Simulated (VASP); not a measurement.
# CdPtC6N6 (Fm-3m) in VASP: further runs, part 2 of 2

VASP 6.6.1. The steps go on from the part before.

## (3) Electric field gradients, r2SCAN

POSCAR

```
CdPtC6N6
1.0
    0.0000000000      5.4737000000      5.4737000000
    5.4737000000      0.0000000000      5.4737000000
    5.4737000000      5.4737000000      0.0000000000
Cd Pt C N
1 1 6 6
Direct
    0.5000000000      0.5000000000      0.5000000000
    0.0000000000      0.0000000000      0.0000000000
    0.1832732474      0.1832732474      0.8167267526
    0.8167267526      0.8167267526      0.1832732474
    0.8167267526      0.1832732474      0.1832732474
    0.1832732474      0.8167267526      0.8167267526
    0.1832732474      0.8167267526      0.1832732474
    0.8167267526      0.1832732474      0.8167267526
    0.2889924317      0.2889924317      0.7110075683
    0.7110075683      0.7110075683      0.2889924317
    0.7110075683      0.2889924317      0.2889924317
    0.2889924317      0.7110075683      0.7110075683
    0.2889924317      0.7110075683      0.2889924317
    0.7110075683      0.2889924317      0.7110075683
```

INCAR.step1

```
PREC     = Accurate       # precision mode
ENCUT    = 520            # plane-wave cutoff, eV
ISMEAR   = -1             # smearing method
SIGMA    = 0.05           # smearing width, eV
LREAL    = False          # projectors in reciprocal space
LASPH    = True           # aspherical terms in the spheres
NELM     = 80             # most SCF steps
NBANDS   = 51             # bands
GGA      = PE             # functional
ALGO     = Normal         # electronic algorithm
EDIFF    = 1E-4           # SCF threshold, eV
LWAVE    = True           # write WAVECAR
LCHARG   = False          # write CHGCAR
```

INCAR.step2

```
PREC     = Accurate       # precision mode
ENCUT    = 520            # plane-wave cutoff, eV
EDIFF    = 1E-8           # SCF threshold, eV
ISMEAR   = -1             # smearing method
SIGMA    = 0.05           # smearing width, eV
LREAL    = False          # projectors in reciprocal space
LASPH    = True           # aspherical terms in the spheres
NELM     = 80             # most SCF steps
ALGO     = Normal         # electronic algorithm
ISIF     = 2              # what is computed and relaxed
LWAVE    = False          # write WAVECAR
LCHARG   = False          # write CHGCAR
METAGGA  = R2SCAN         # meta-GGA
LMIXTAU  = True         
LEFG     = True         
NBANDS   = 51             # bands
ISTART   = 1
```

KPOINTS

```
regular mesh
0
Gamma
  5 5 5
```

Potentials or basis: VASP PAW PBE potentials, release 64 (Cd, Pt, C, N).

On the command line:

```console
$ cat potpaw_PBE.64/Cd/POTCAR potpaw_PBE.64/Pt/POTCAR potpaw_PBE.64/C/POTCAR potpaw_PBE.64/N/POTCAR > POTCAR
$ cp INCAR.step1 INCAR
$ mpirun -np 1 vasp_std > vasp.out
$ cp INCAR.step2 INCAR
$ mpirun -np 1 vasp_std > vasp.out
```

OUTCAR:

```text
PREC = Accurate
   ENCUT = 520
   EDIFF = 1E-8
   ISMEAR = -1
   LREAL = False
   LASPH = True
   NELM = 80
   ISIF = 2
   METAGGA = R2SCAN
   ISTART = 1

 ion  position               nearest neighbor table
   1  0.500  0.500  0.500-   9 2.31  10 2.31  11 2.31  12 2.31  13 2.31  14 2.31
   2  0.000  0.000  0.000-   3 2.01   4 2.01   5 2.01   6 2.01   7 2.01   8 2.01
   3  0.183  0.183  0.817-   9 1.16   2 2.01
   4  0.817  0.817  0.183-  10 1.16   2 2.01
   5  0.817  0.183  0.183-  11 1.16   2 2.01
   6  0.183  0.817  0.817-  12 1.16   2 2.01
   7  0.183  0.817  0.183-  13 1.16   2 2.01
   8  0.817  0.183  0.817-  14 1.16   2 2.01
   9  0.289  0.289  0.711-   3 1.16   1 2.31
  10  0.711  0.711  0.289-   4 1.16   1 2.31
  11  0.711  0.289  0.289-   5 1.16   1 2.31
  12  0.289  0.711  0.711-   6 1.16   1 2.31
  13  0.289  0.711  0.289-   7 1.16   1 2.31
  14  0.711  0.289  0.711-   8 1.16   1 2.31

  LATTYP: Found a face centered cubic cell.
 ALAT       =    10.9474000000

  Lattice vectors:

 A1 = (   0.0000000000,   5.4737000000,   5.4737000000)
 A2 = (   5.4737000000,   0.0000000000,   5.4737000000)
 A3 = (   5.4737000000,   5.4737000000,   0.0000000000)

[... 774 lines left out ...]
   6     -55.521    27.760    27.760     0.000     0.000    -0.000
   7      27.760   -55.521    27.760     0.000    -0.000     0.000
   8      27.760   -55.521    27.760     0.000    -0.000     0.000
   9      36.693    36.693   -73.386    -0.000     0.000     0.000
  10      36.693    36.693   -73.386    -0.000     0.000     0.000
  11     -73.386    36.693    36.693     0.000     0.000    -0.000
  12     -73.386    36.693    36.693     0.000     0.000    -0.000
  13      36.693   -73.386    36.693     0.000    -0.000     0.000
  14      36.693   -73.386    36.693     0.000    -0.000     0.000
---------------------------------------------------------------------

 Electric field gradients after diagonalization (V/A^2)
 (convention: |V_zz| > |V_xx| > |V_yy|)
----------------------------------------------------------------------
 ion       V_xx      V_yy      V_zz     asymmetry (V_yy - V_xx)/ V_zz
----------------------------------------------------------------------
   1      -0.002    -0.002     0.005       0.000
   2      -0.001    -0.001     0.001       0.000
   3      27.760    27.760   -55.521       0.000
   4      27.760    27.760   -55.521       0.000
   5      27.760    27.760   -55.521       0.000
   6      27.760    27.760   -55.521       0.000
   7      27.760    27.760   -55.521       0.000
   8      27.760    27.760   -55.521       0.000
   9      36.693    36.693   -73.386       0.000
  10      36.693    36.693   -73.386       0.000
  11      36.693    36.693   -73.386       0.000
  12      36.693    36.693   -73.386       0.000
  13      36.693    36.693   -73.386       0.000
  14      36.693    36.693   -73.386       0.000
----------------------------------------------------------------------

           NMR quadrupolar parameters

 Cq : quadrupolar parameter    Cq=e*Q*V_zz/h
 eta: asymmetry parameters     (V_yy - V_xx)/ V_zz
 Q  : nuclear electric quadrupole moment in mb (millibarn)
----------------------------------------------------------------------
 ion       Cq(MHz)       eta       Q (mb)
----------------------------------------------------------------------
   1       0.000       0.000       1.000
   2       0.000       0.000       1.000
   3      -0.134       0.000       1.000
   4      -0.134       0.000       1.000
   5      -0.134       0.000       1.000
   6      -0.134       0.000       1.000
   7      -0.134       0.000       1.000
   8      -0.134       0.000       1.000
   9      -0.177       0.000       1.000
  10      -0.177       0.000       1.000
  11      -0.177       0.000       1.000
  12      -0.177       0.000       1.000
  13      -0.177       0.000       1.000
  14      -0.177       0.000       1.000
----------------------------------------------------------------------
```

OUTCAR.step1:

```text
PREC = Accurate
   ENCUT = 520
   ISMEAR = -1
   LREAL = False
   LASPH = True
   NELM = 80
[... 781 lines left out ...]
      7.78368      5.47370      5.47370        -0.404894      0.000000      0.000000
      5.47370      3.16372      5.47370         0.000000      0.404894      0.000000
      5.47370      7.78368      5.47370         0.000000     -0.404894      0.000000
 -----------------------------------------------------------------------------------
    total drift:                                0.000000      0.000000      0.000000

  FREE ENERGIE OF THE ION-ELECTRON SYSTEM (eV)
  ---------------------------------------------------
  free  energy   TOTEN  =      -107.4662801797 eV

  energy  without entropy=     -107.4662801796  energy(sigma->0) =     -107.46628018
```

OSZICAR.step1:

```text
N       E                     dE             d eps       ncg     rms          rms(c)
DAV:   1     0.523342697536E+03    0.52334E+03   -0.34473E+04  1020   0.127E+03
DAV:   2    -0.683162277479E+02   -0.59166E+03   -0.57578E+03  1373   0.306E+02
DAV:   3    -0.123738162785E+03   -0.55422E+02   -0.54963E+02  1189   0.973E+01
DAV:   4    -0.125128969518E+03   -0.13908E+01   -0.13803E+01  1384   0.169E+01
DAV:   5    -0.125164152459E+03   -0.35183E-01   -0.35088E-01  1365   0.246E+00    0.361E+01
DAV:   6    -0.110088960652E+03    0.15075E+02   -0.53697E+01  1183   0.513E+01    0.182E+01
DAV:   7    -0.107733601013E+03    0.23554E+01   -0.17531E+01  1160   0.226E+01    0.976E+00
DAV:   8    -0.107518522752E+03    0.21508E+00   -0.22275E+00  1344   0.650E+00    0.452E+00
DAV:   9    -0.107470463609E+03    0.48059E-01   -0.16253E-01  1348   0.233E+00    0.101E+00
DAV:  10    -0.107466675972E+03    0.37876E-02   -0.24412E-02  1381   0.867E-01    0.321E-01
DAV:  11    -0.107466183499E+03    0.49247E-03   -0.53779E-03  1386   0.375E-01    0.169E-01
DAV:  12    -0.107466362510E+03   -0.17901E-03   -0.13086E-03  1397   0.179E-01    0.641E-02
DAV:  13    -0.107466280180E+03    0.82330E-04   -0.25777E-04   970   0.782E-02
   1 F= -.10746628E+03 E0= -.10746628E+03  d E =-.705569E-10
```

Wall time 45 min (1 thread of Oxide Virtual Turin-like, shared host); peak memory 0.63 GiB.

What came out:

```yaml
Free_energy: -181.5195 eV
Pressure: 0.3 GPa
Largest_force: 0.262 eV/Å
Band_gap_on_the_k_mesh: 5.70 eV (least direct gap 5.84 eV)
Largest_electric_field_gradient_by_atom: Cd +0.0; Pt -0.0; C -55.5; N -73.4 V/Å²
```

Forces in eV/Å, atoms in the order of the input:
```
Cd   0.000  0.000  0.000
Pt   0.000  0.000  0.000
C    0.000  0.000  0.157
C    0.000  0.000 -0.157
C    0.157  0.000  0.000
C   -0.157  0.000  0.000
C    0.000  0.157  0.000
C    0.000 -0.157  0.000
N    0.000  0.000 -0.262
N    0.000  0.000  0.262
N   -0.262  0.000  0.000
N    0.262  0.000  0.000
N    0.000 -0.262  0.000
N    0.000  0.262  0.000
```

Electric field gradients, principal values (V/Å²):
| atom | least | middle | greatest (by size) |
| --- | --- | --- | --- |
| 1 Cd | -0.002 | -0.002 | 0.005 |
| 2 Pt | -0.001 | -0.001 | 0.001 |
| 3 C | 27.760 | 27.760 | -55.521 |
| 4 C | 27.760 | 27.760 | -55.521 |
| 5 C | 27.760 | 27.760 | -55.521 |
| 6 C | 27.760 | 27.760 | -55.521 |
| 7 C | 27.760 | 27.760 | -55.521 |
| 8 C | 27.760 | 27.760 | -55.521 |
| 9 N | 36.693 | 36.693 | -73.386 |
| 10 N | 36.693 | 36.693 | -73.386 |
| 11 N | 36.693 | 36.693 | -73.386 |
| 12 N | 36.693 | 36.693 | -73.386 |
| 13 N | 36.693 | 36.693 | -73.386 |
| 14 N | 36.693 | 36.693 | -73.386 |

Caveat: without QUAD_EFG the Cq values of the log hold for a quadrupole moment of 1 mb, not for the nuclei; the PAW data sets were made with another functional, which shifts forces and pressure a little; spin-orbit coupling is left out, which moves the levels of the heavy elements; an odd mesh through Γ misses points on the zone boundary, where band edges can lie.
